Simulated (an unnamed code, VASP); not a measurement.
Two plane-wave programs on MgSe

```
Mg Se
1.0
     0.00000    2.79364    2.58922
     2.79364    0.00000    2.58922
     2.79364    2.79364    0.00000
Mg Se
1 1
Direct
  0.00000 0.00000 0.00000
  0.50000 0.50000 0.50000
```

Change from the starting cell: strain +0.025 along x and y, -0.050 along z, atoms carried along.

Alike in both runs: task single point; functional PBEsol; k mesh 8 × 8 × 8; occupations gaussian, width 0.05 eV; no spin polarisation.

|  | VASP | unnamed code |
| --- | --- | --- |
| version | VASP 6.6.1 | unnamed code |
| potentials or method | VASP PAW PBE potentials, release 64 (Mg, Se), cutoff 600 eV | scalar-relativistic, plane waves, PAW |
| valence electrons in the cell | 8 | 26 |

The unnamed code gave:

* gap on the k mesh at the Fermi level (eV): 1.49
* least direct gap on the mesh (eV): 2.39
* pressure (GPa): 0.9
* traceless stress, the component that is largest in VASP (GPa): 5.34

Task: What did VASP give for the same quantities?

Result: gap on the k mesh at the Fermi level (eV): 1.48; least direct gap on the mesh (eV): 2.39; pressure (GPa): 0.8; traceless stress, the component that is largest in VASP (GPa): 5.36.

VASP's potentials were made for PBE, not for PBEsol. The functional is the same, so the differences come from potentials, cutoffs and numerics. VASP's potentials hold 8 valence electrons a cell and the unnamed code's 26, so a difference there can come from the potentials and not from the codes.

Run times:

|  | VASP | unnamed code |
| --- | --- | --- |
| wall time | not given | 1.7 s |
| run on | 1 core | 1 thread |
| processor | Intel Xeon 6975P-C | not recorded |
| launch command | `mpirun -np 1 vasp_std > vasp.out` | `dft run input.yaml --threads 1 --pin off --max-ram 1228MiB --backend cpu --events-out ev --progress --plain --runs-dir out` |

Each run was timed once on a shared host, so it is rough. A run may also have computed things that aren't shown. The unnamed code was a development build. These times show the scale of the cost.
